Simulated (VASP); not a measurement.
# Ga2SnSe4 (P4/mmm) in VASP: single point with PBE

Aim: the single point of Ga2SnSe4 with PBE.

Program: VASP 6.6.1. These are calculated values, not measurements. Logs are shortened: lines on timing, memory, paths and dates and some standing lists are left out, and cuts for length are marked.

### Step 1. The cell of the first run

It takes space group P4/mmm (No. 123, tetragonal). Conventional cell: a = 7.556 Å, b = 7.556 Å, c = 5.362 Å, α = 90.00°, β = 90.00°, γ = 90.00°. Within 3.5 Å of Ga (site symmetry mmm) lie 4 Se at 2.67 Å. Within 3.4 Å of Sn (site symmetry 4/mmm) lie 4 Se at 2.60 Å. Se (site symmetry m2m) has 1 Sn at 2.60 Å and 2 Ga at 2.67 Å within 3.4 Å.

The cell was generated, and may not be a known phase.

### Step 2. Single point, PBE

INCAR reads:

```
PREC = Accurate ; ENCUT = 500
EDIFF = 1E-6 ; ISMEAR = 0
SIGMA = 0.15 ; LREAL = False
LASPH = True ; NELM = 120
ALGO = Normal ; ISIF = 2
LWAVE = False ; LCHARG = False
GGA = PE ; NBANDS = 41
GGA_COMPAT = False
```

KPOINTS reads:

```
Automatic mesh
0
Gamma
  2 2 3
```

POSCAR reads:

```
Ga2SnSe4
1.0
    7.5557087854      0.0000000000      0.0000000000
    0.0000000000      7.5557087854      0.0000000000
    0.0000000000      0.0000000000      5.3620489240
Ga Sn Se
2 1 4
Direct
    0.0000000000      0.5000000000      0.0000000000
    0.5000000000      0.0000000000      0.0000000000
    0.0000000000      0.0000000000      0.0000000000
    0.2436421365      0.2436421365      0.0000000000
    0.7563578635      0.7563578635      0.0000000000
    0.7563578635      0.2436421365      0.0000000000
    0.2436421365      0.7563578635      0.0000000000
```

Potentials or basis: VASP PAW PBE potentials, release 64 (Ga_d, Sn_d, Se).

The run is started by

```bash
$ cat potpaw_PBE.64/Ga_d/POTCAR potpaw_PBE.64/Sn_d/POTCAR potpaw_PBE.64/Se/POTCAR > POTCAR
$ mpirun -np 1 vasp_std > vasp.out
```

OUTCAR:

```text
PREC = Accurate
   ENCUT = 500
   EDIFF = 1E-6
   ISMEAR = 0
   LREAL = False
   LASPH = True
   NELM = 120
   ISIF = 2
   GGA = PE

 ion  position               nearest neighbor table
   1  0.000  0.500  0.000-   4 2.67   5 2.67   6 2.67   7 2.67
   2  0.500  0.000  0.000-   4 2.67   5 2.67   6 2.67   7 2.67
   3  0.000  0.000  0.000-   4 2.60   5 2.60   6 2.60   7 2.60
   4  0.244  0.244  0.000-   3 2.60   2 2.67   1 2.67
   5  0.756  0.756  0.000-   3 2.60   2 2.67   1 2.67
   6  0.756  0.244  0.000-   3 2.60   2 2.67   1 2.67
   7  0.244  0.756  0.000-   3 2.60   2 2.67   1 2.67

  LATTYP: Found a simple tetragonal cell.
 ALAT       =     7.5557087854
 C/A-ratio  =     0.7096685534

  Lattice vectors:

 A1 = (   7.5557087854,   0.0000000000,   0.0000000000)
 A2 = (   0.0000000000,   7.5557087854,   0.0000000000)
 A3 = (   0.0000000000,   0.0000000000,   5.3620489240)

Analysis of symmetry for initial positions (statically):
=====================================================================
 Subroutine PRICEL returns:
 Original cell was already a primitive cell.

 Routine SETGRP: Setting up the symmetry group for a
 simple tetragonal supercell.

 Subroutine GETGRP returns: Found 16 space group operations
 (whereof 16 operations were pure point group operations)
 out of a pool of 16 trial point group operations.

The static configuration has the point symmetry D_4h.

Analysis of symmetry for dynamics (positions and initial velocities):
=====================================================================
 Subroutine PRICEL returns:
 Original cell was already a primitive cell.

 Routine SETGRP: Setting up the symmetry group for a
 simple tetragonal supercell.

 Subroutine GETGRP returns: Found 16 space group operations
 (whereof 16 operations were pure point group operations)
 out of a pool of 16 trial point group operations.

The dynamic configuration has the point symmetry D_4h.

 Subroutine INISYM returns: Found 16 space group operations
 (whereof 16 operations are pure point group operations),
 and found     1 'primitive' translations

[... 83 lines left out ...]
   ENCUT  =  500.0 eV  36.75 Ry    6.06 a.u.  13.78 13.78  9.78*2*pi/ulx,y,z
   NELM   =    120;   NELMIN=  2; NELMDL= -5     # of ELM steps
   EDIFF  = 0.1E-05   stopping-criterion for ELM
   LREAL  =      F    real-space projection
   EDIFFG = 0.1E-04   stopping-criterion for IOM
   NSW    =      0    number of steps for IOM
   IBRION =     -1    ionic relax: 0-MD 1-quasi-New 2-CG
   NFREE  =      0    steps in history (QN), initial steepest desc. (CG)
   ISIF   =      2    stress and relaxation
   ISYM   =      2    0-nonsym 1-usesym 2-fastsym
   POTIM  = 0.5000    time-step for ionic-motion
   TEBEG  =    0.0;   TEEND  =   0.0 temperature during run
   PSTRESS=    0.0 pullay stress
   NELECT =      64.0000    total number of electrons
   NUPDOWN=      -1.0000    fix difference up-down
   EMIN   =  10.00;   EMAX   =-10.00  energy-range for DOS
   EFERMI =   0.00;   METHOD = LEGACY
   ISMEAR =     0;   SIGMA  =   0.15  broadening in eV -4-tet -1-fermi 0-gaus
   EFERMI_NEDOS =   21; number of points for ismear=-14 and -15
   IALGO  =     38    algorithm
   IMIX   =      4    mixing-type and parameters
     AMIX     =   0.40;   BMIX     =  1.00
     AMIX_MAG =   1.60;   BMIX_MAG =  1.00
  volume/ion in A,a.u.               =      43.73       295.11
  Fermi-wavevector in a.u.,A,eV,Ry     =   0.971645  1.836143 12.845187  0.944095
  Thomas-Fermi vector in A             =   2.101879
   LORBIT       =      0    0 simple, 1 ext, 2 COOP (PROOUT), +10 PAW based schemes
   GGA     = PE    functional components
   LHFCALC =     F    Hartree Fock is set to
   AEXX    =    0.0000 exact exchange contribution
   IVDW    =     0    specifies the selected vdW correction
   LEPSILON=     F    determine dielectric tensor
   LRPA    =     F    only Hartree local field effects (RPA)
 non-spin polarized calculation
 Gauss-broadening in eV      SIGMA  =   0.15
  energy-cutoff  :      500.00
  volume of cell :      306.11
 maximum number of plane-waves:      7787
 NGX is ok and might be reduce to    56

 number of electron      64.0000037 magnetization

 Free energy of the ion-electron system (eV)
  ---------------------------------------------------
  ext. energy  EPLUGINS =         0.00000000
  ---------------------------------------------------
  free energy    TOTEN  =       -24.00985459 eV

  energy without entropy =      -23.96357082  energy(sigma->0) =      -23.98671270

 E-fermi :   0.2316     XC(G=0):  -6.5903

 val. band max:        0.2101145148   @ k =   0.5000   0.0000   0.0000
 cond. band min:       0.2521465523   @ k =   0.5000   0.0000   0.3333
 fundamental gap:      0.0420320375
 Fermi energy:         0.2315923151

 k-point     1 :       0.0000    0.0000    0.0000
  band No.  band energies     occupation
      1     -22.0091      2.00000
      2     -21.8878      2.00000
      3     -21.8878      2.00000
      4     -21.7889      2.00000
      5     -21.6971      2.00000
      6     -14.7401      2.00000
[... 253 lines left out ...]
     40       5.8816      0.00000
     41       5.9516      0.00000

------------------------ aborting loop because EDIFF is reached ----------------------------------------

  FORCE on cell =-STRESS in cart. coord.  units (eV):
  Direction    XX          YY          ZZ          XY          YZ          ZX
  --------------------------------------------------------------------------------------
  -------------------------------------------------------------------------------------
  Total       -0.3386626     -0.3386626      0.1668442      0.0000000      0.0000000      0.0000000
  in kB       -1.7725425     -1.7725425      0.8732538      0.0000000      0.0000000      0.0000000
  external PRESSURE =      -0.8906104 kB  Pullay stress =       0.0000000 kB

 VOLUME and BASIS-vectors are now :
 -----------------------------------------------------------------------------
  energy-cutoff  :      500.00
  volume of cell :      306.11
      direct lattice vectors                 reciprocal lattice vectors
     7.555708785  0.000000000  0.000000000     0.132350257  0.000000000  0.000000000
     0.000000000  7.555708785  0.000000000     0.000000000  0.132350257  0.000000000
     0.000000000  0.000000000  5.362048924     0.000000000  0.000000000  0.186495874

 POSITION                                       TOTAL-FORCE (eV/Angst)
 -----------------------------------------------------------------------------------
      0.00000      3.77785      0.00000        -0.000000      0.000000      0.000000
      3.77785      0.00000      0.00000        -0.000000      0.000000      0.000000
      0.00000      0.00000      0.00000        -0.000000      0.000000      0.000000
      1.84089      1.84089      0.00000        -0.000635     -0.000635      0.000000
      5.71482      5.71482      0.00000         0.000635      0.000635      0.000000
      5.71482      1.84089      0.00000         0.000635     -0.000635      0.000000
      1.84089      5.71482      0.00000        -0.000635      0.000635     -0.000000
 -----------------------------------------------------------------------------------
    total drift:                                0.000000      0.000000      0.000000

  FREE ENERGIE OF THE ION-ELECTRON SYSTEM (eV)
  ---------------------------------------------------
  free  energy   TOTEN  =       -24.0098545890 eV

  energy  without entropy=      -23.9635708153  energy(sigma->0) =      -23.98671270
```

OSZICAR:

```text
N       E                     dE             d eps       ncg     rms          rms(c)
DAV:   1     0.535090174552E+03    0.53509E+03   -0.26974E+04   500   0.159E+03
DAV:   2     0.625427749537E+02   -0.47255E+03   -0.45164E+03   548   0.411E+02
DAV:   3    -0.194066616154E+02   -0.81949E+02   -0.78074E+02   608   0.156E+02
DAV:   4    -0.250390140024E+02   -0.56324E+01   -0.55542E+01   587   0.421E+01
DAV:   5    -0.252697209589E+02   -0.23071E+00   -0.23046E+00   680   0.806E+00    0.686E+00
DAV:   6    -0.241180723376E+02    0.11516E+01   -0.15872E+00   639   0.138E+01    0.420E+00
DAV:   7    -0.240061444707E+02    0.11193E+00   -0.84796E-01   560   0.393E+00    0.143E+00
DAV:   8    -0.240060680428E+02    0.76428E-04   -0.10873E-01   638   0.283E+00    0.456E-01
DAV:   9    -0.240082813859E+02   -0.22133E-02   -0.17959E-02   592   0.115E+00    0.231E-01
DAV:  10    -0.240089307661E+02   -0.64938E-03   -0.24812E-03   605   0.375E-01    0.951E-02
DAV:  11    -0.240098804801E+02   -0.94971E-03   -0.13409E-03   622   0.177E-01    0.357E-02
DAV:  12    -0.240098372360E+02    0.43244E-04   -0.15411E-04   646   0.806E-02    0.169E-02
DAV:  13    -0.240098523456E+02   -0.15110E-04   -0.42597E-05   544   0.316E-02    0.729E-03
DAV:  14    -0.240098537825E+02   -0.14368E-05   -0.26450E-06   549   0.109E-02    0.283E-03
DAV:  15    -0.240098545890E+02   -0.80659E-06   -0.10910E-06   382   0.591E-03
   1 F= -.24009855E+02 E0= -.23986713E+02  d E =-.462838E-01
```

stdout:

```text
POSCAR found type information on POSCAR GaSnSe
 POSCAR found :  3 types and       7 ions
 scaLAPACK will be used
 LDA part: xc-table for (Slater+PW92), standard interpolation
 POSCAR, INCAR and KPOINTS ok, starting setup
 FFT: planning ... GRIDC
 FFT: planning ... GRID_SOFT
 FFT: planning ... GRID
 WAVECAR not read
 entering main loop
```

Run time: 70 s. Hardware: 1 thread of Intel Xeon 8481C, shared host; peak memory 0.38 GiB.

What came out:

```yaml
Free_energy: -24.0099 eV
Pressure: -0.1 GPa
Band_gap_on_the_k_mesh: zero (bands 32 and 33 overlap by 1.19 eV)
```

Caveat: the k points lie up to 0.42 Å⁻¹ apart, too coarse for converged energies and pressures of a metal; spin-orbit coupling is left out, which moves the levels of the heavy elements.

The gap in the log of VASP goes by the Fermi energy; the results here count the filled bands.